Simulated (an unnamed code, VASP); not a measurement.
## Mn in VASP and in the unnamed code

Contents of INCAR:

```
SYSTEM = Mn
  PREC = Accurate
  ENCUT = 520
  EDIFF = 1E-7
  ISMEAR = -1
  SIGMA = 0.05
  LREAL = .FALSE.
  LASPH = .TRUE.
  NELM = 150
  ALGO = Normal
  ISIF = 2
  LWAVE = .FALSE.
  LCHARG = .FALSE.
  ISPIN = 2
  MAGMOM = 2.282 -2.282
  LORBIT = 11
  LMAXMIX = 4
  GGA = B5
  ALDAX = 1.0
  AGGAX = 1.0
  AGGAC = 1.0
  ALDAC = 0.0
  NBANDS = 24
```

KPOINTS

```
Automatic mesh
0
G
  18 18 18
  0 0 0
```

Contents of POSCAR:

```
Mn
1.0
    0.0000000000      2.4095115436      2.4095115436
    2.4095115436      0.0000000000      2.4095115436
    2.4095115436      2.4095115436      0.0000000000
Mn
2
Direct
    0.0000000000      0.0000000000      0.0000000000
    0.5000000000      0.5000000000      0.5000000000
```

Input for the unnamed code:

```yaml
crystal:
  lattice:
    - [0.0, 2.4095115436, 2.4095115436]
    - [2.4095115436, 0.0, 2.4095115436]
    - [2.4095115436, 2.4095115436, 0.0]
  atoms:
    - { symbol: Mn, position: [0.0, 0.0, 0.0], spin: 2.282 }
    - { symbol: Mn, position: [0.5, 0.5, 0.5], spin: -2.282 }
hamiltonian:
  xc: blyp
  pseudopotentials:
    kind: paw
    paw:
      Mn: "pseudopotentials/Mn.paw"
basis:
  ecutwfc: 420
  fft_grid_basis: typed
kpoints:
  mp_grid: { grid: [18, 18, 18], shift: [0, 0, 0] }
magnetization:
  spin_polarized: true
scf:
  occupations: { method: fermi_dirac, width: 0.05 }
```

Alike in both runs: task single point; functional BLYP; k mesh 18 × 18 × 18; occupations fermi-dirac, width 0.05 eV; collinear spin.

```csv
,VASP,unnamed code
version,VASP 6.6.1,unnamed code
potentials or method,"VASP PAW PBE potentials, release 64 (Mn_pv)","plane waves (420 eV) with PAW, scalar-relativistic"
plane-wave cutoff (eV),520,420
valence electrons in the cell,26,30
```

|  | VASP | unnamed code | unnamed code less VASP |
| --- | --- | --- | --- |
| net moment per atom (μB) | 0.00 | 0.00 | 0.000 |
| size of the moment on the site where the two differ most (μB) | 2.39 | 2.29 | -0.098 |

VASP's potentials were made for PBE, not for BLYP. Site moments also hang on the region over which each program counts them. The functional is the same, so the differences come from potentials, cutoffs and numerics. VASP's potentials hold 26 valence electrons a cell and the unnamed code's 30, so a difference there can come from the potentials and not from the codes.
